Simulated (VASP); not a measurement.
Wanted: the native input for a VASP 6.6.1 run.

```
Task                   : single point
Functional             : PBE
Potentials or basis    : VASP PAW PBE potentials, release 64 (Al, P)
Cutoff                 : 500 eV
k mesh                 : 9 × 9 × 9
Occupations            : gaussian, width 0.01 eV
Spin                   : no spin polarisation
Dipole correction      : no
Further INCAR settings : ALGO = Normal; EDIFF = 1e-06; NBANDS = 11
```

The structure of AlP lies in POSCAR:

```
AlP
1.0
    0.0000000000      2.7534782194      2.7534782194
    2.7534782194      0.0000000000      2.7534782194
    2.7534782194      2.7534782194      0.0000000000
Al P
1 1
Direct
    0.0000000000      0.0000000000      0.0000000000
    0.2500000000      0.2500000000      0.2500000000
```

These files were run (other wordings do the same):

INCAR

```
SYSTEM = AlP
ALGO = Normal
EDIFF = 1E-6
ENCUT = 500
GGA = PE
GGA_COMPAT = .False.
ISIF = 2
ISMEAR = 0
LASPH = .True.
LCHARG = .True.
LELF = .True.
LREAL = .False.
LVHAR = .True.
LWAVE = .False.
NBANDS = 11
NELM = 120
PREC = Accurate
SIGMA = 0.01
```

KPOINTS

```
k-points
0
Gamma
  9 9 9
  0 0 0
```

Potentials or basis: VASP PAW PBE potentials, release 64 (Al, P).

Launch:

```console
$ cat potpaw_PBE.64/Al/POTCAR potpaw_PBE.64/P/POTCAR > POTCAR
$ mpirun -np 1 vasp_std > vasp.out
```

It gave:

The pressure is -0.1 GPa. The band gap on the k mesh is 1.70 eV (least direct gap 3.09 eV).

Caveat: an odd mesh through Γ misses points on the zone boundary, where band edges can lie.

It took 10 s on 1 thread of AMD EPYC 7R13 Processor (Zen 3), with other jobs on the host, peak memory 0.12 GiB.
